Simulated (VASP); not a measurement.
W:

```
W
1.0
    -1.60075    1.60075    1.60075
     1.60075   -1.60075    1.60075
     1.60075    1.60075   -1.60075
W
1
Cartesian
  0.0000 0.0000 0.0000
```

```yaml
Program: VASP 6.6.1
Task: relaxation of cell and atoms
Functional: PBEsol
Potentials_or_basis: VASP PAW PBE potentials, release 64 (W_sv)
Cutoff: 500 eV
k_mesh: 8 × 8 × 8
Occupations: gaussian, width 0.1 eV
Spin: no spin polarisation
```

At the start: pressure -12.5 GPa; volume 16.41 Å³/atom.

Problem. How do energy, volume and symmetry change on relaxing?

Solution. Over 4 steps the energy falls by 26.7 meV/atom and the volume is 15.75 Å³/atom (-4.0 %); space group Im-3m (No. 229, to 0.1 Å) before and after.

Step by step:
```
step  energy change (eV)  largest force (eV/Å)  pressure (GPa)  volume (Å³)
   1              0.0000                0.0000          -12.46        16.41
   2              0.3789                0.0000           67.89        13.56
   3             -0.0266                0.0000           -0.90        15.79
   4             -0.0267                0.0000           -0.15        15.75
```

Final structure:
```
W
1.0
    -1.57914    1.57914    1.57914
     1.57914   -1.57914    1.57914
     1.57914    1.57914   -1.57914
W
1
Cartesian
  0.0000 3.1583 0.0000
```

Caveat: the PAW data sets were made with another functional, which shifts forces and pressure a little.

Cost: the PBEsol cell relaxation behind this took 17 s of wall time on one MPI rank of Intel Xeon 8481C. The command was `mpirun -np 1 vasp_std > vasp.out`. The host was shared, so the time is rough.
